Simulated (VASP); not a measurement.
Write the native input for VASP 6.6.1 that does the following.

```
Task                   : single point
Functional             : LDA
Potentials or basis    : VASP PAW LDA potentials, release 64 (Se)
Cutoff                 : 500 eV
k mesh                 : 15 × 15 × 15
Occupations            : fermi-dirac, width 0.02 eV
Spin                   : no spin polarisation
Dipole correction      : no
Further INCAR settings : ALGO = Normal; EDIFF = 1e-06; NBANDS = 9
```

The structure of Se lies in POSCAR:

```
Se
1.0
    2.7828720686      0.0000000000      0.0000000000
    0.0000000000      2.7828720686      0.0000000000
    0.0000000000      0.0000000000      2.8667742804
Se
1
Direct
    0.0000000000      0.0000000000      0.0000000000
```

The input as run:

INCAR

```
SYSTEM = Se
ALGO = Normal
EDIFF = 1E-6
ENCUT = 500
GGA_COMPAT = .FALSE.
ISIF = 2
ISMEAR = -1
LASPH = .TRUE.
LCHARG = .TRUE.
LELF = .TRUE.
LREAL = .FALSE.
LVHAR = .TRUE.
LWAVE = .FALSE.
NBANDS = 9
NELM = 120
PREC = Accurate
SIGMA = 0.02
```

KPOINTS

```
k-points
0
G
  15 15 15
  0 0 0
```

Potentials or basis: VASP PAW LDA potentials, release 64 (Se).

Command:

```bash
$ cat potpaw_LDA.64/Se/POTCAR > POTCAR
$ mpirun -np 1 vasp_std > vasp.out
```

It gave:

```json
{
  "Pressure": "-3.4 GPa",
  "Band gap on the k mesh": "zero (bands 3 and 4 overlap by 5.96 eV)"
}
```

Caveat: the cell stands under tension.

Wall time 17 s on 1 thread of Intel Xeon 8481C, with other jobs on the host, peak memory 0.16 GiB.
